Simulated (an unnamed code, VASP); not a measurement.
# Mg3SiO in VASP and in the unnamed code

The input POSCAR:

```
Mg3SiO
1.0
    4.1836345484      0.0000000000      0.0000000000
    0.0000000000      4.1836345484      0.0000000000
    0.0000000000      0.0000000000      4.1836345484
Si O Mg
1 1 3
Direct
    0.0000000000      0.0000000000      0.0000000000
    0.5000000000      0.5000000000      0.5000000000
    0.5000000000      0.5000000000      0.0000000000
    0.5000000000      0.0000000000      0.5000000000
    0.0000000000      0.5000000000      0.5000000000
```

File INCAR.step1:

```
SYSTEM = Mg3SiO
ALGO = Normal
EDIFF = 1E-5
ENCUT = 920
GGA = PE
GGA_COMPAT = .False.
ISMEAR = -1
LASPH = .True.
LCHARG = .False.
LREAL = .False.
LWAVE = .True.
NBANDS = 28
NELM = 120
PREC = Accurate
SIGMA = 0.02
```

The input INCAR.step2:

```
SYSTEM = Mg3SiO
ALGO = Normal
EDIFF = 1E-6
ENCUT = 920
GGA_COMPAT = .False.
ISIF = 2
ISMEAR = -1
ISTART = 1
LASPH = .True.
LCHARG = .True.
LELF = .True.
LMIXTAU = .True.
LREAL = .False.
LVHAR = .True.
LWAVE = .False.
METAGGA = R2SCAN
NBANDS = 28
NELM = 120
PREC = Accurate
SIGMA = 0.02
```

The input KPOINTS:

```
k-points
0
Gamma
  6 6 6
  0 0 0
```

Input for the unnamed code:

```yaml
crystal:
  lattice:
    - [4.1836345484, 0.0, 0.0]
    - [0.0, 4.1836345484, 0.0]
    - [0.0, 0.0, 4.1836345484]
  atoms:
    - { symbol: Si, position: [0.0, 0.0, 0.0] }
    - { symbol: O, position: [0.5, 0.5, 0.5] }
    - { symbol: Mg, position: [0.5, 0.5, 0.0] }
    - { symbol: Mg, position: [0.5, 0.0, 0.5] }
    - { symbol: Mg, position: [0.0, 0.5, 0.5] }
kpoints:
  mp_grid: { grid: [6, 6, 6] }
  band_path:
    path:
      - [0.0, 0.0, 0.0]
      - [0.0, 0.5, 0.0]
      - [0.5, 0.5, 0.0]
      - [0.5, 0.5, 0.5]
      - [0.4, 0.5, 0.0]
      - [0.5, 0.5, 0.1]
    npoints: 1
hamiltonian:
  xc: r2scan
scf:
  occupations: { method: fermi_dirac, width: 0.02 }
  n_extra_bands: 5
output:
  forces: true
  stress: true
  eigenvalues: true
```

Alike in both runs: task single point; functional r2SCAN; k mesh 6 × 6 × 6; occupations fermi-dirac, width 0.02 eV; no spin polarisation.

|  | VASP | unnamed code |
| --- | --- | --- |
| version | VASP 6.6.1 | unnamed code |
| potentials or method | VASP PAW PBE potentials, release 64 (Si, O, Mg_sv) | plane waves, PAW |
| plane-wave cutoff (eV) | 920 | 500 |
| valence electrons in the cell | 40 | 40 |

VASP gave:

- pressure (GPa): 0.4

Problem. Which values does the unnamed code return?

Solution. Pressure (GPa): 0.0.

VASP's potentials were made for PBE, not for r2SCAN.

Time and hardware:

|  | VASP | unnamed code |
| --- | --- | --- |
| wall time | not given | 3.5 s |
| run on | 1 core | 2 threads |
| processor | AMD EPYC 7R43 (Zen 3) | Arm Neoverse V2 |
| launch command | `mpirun -np 1 vasp_std > vasp.out` | `dft run input.yaml --threads 2 --pin off --max-ram 3686MiB --backend cpu --events-out ev --progress --plain --runs-dir out` |

Each run was timed once on a shared host, so it is rough. A time includes anything else that the run computed. The unnamed code was a development build.
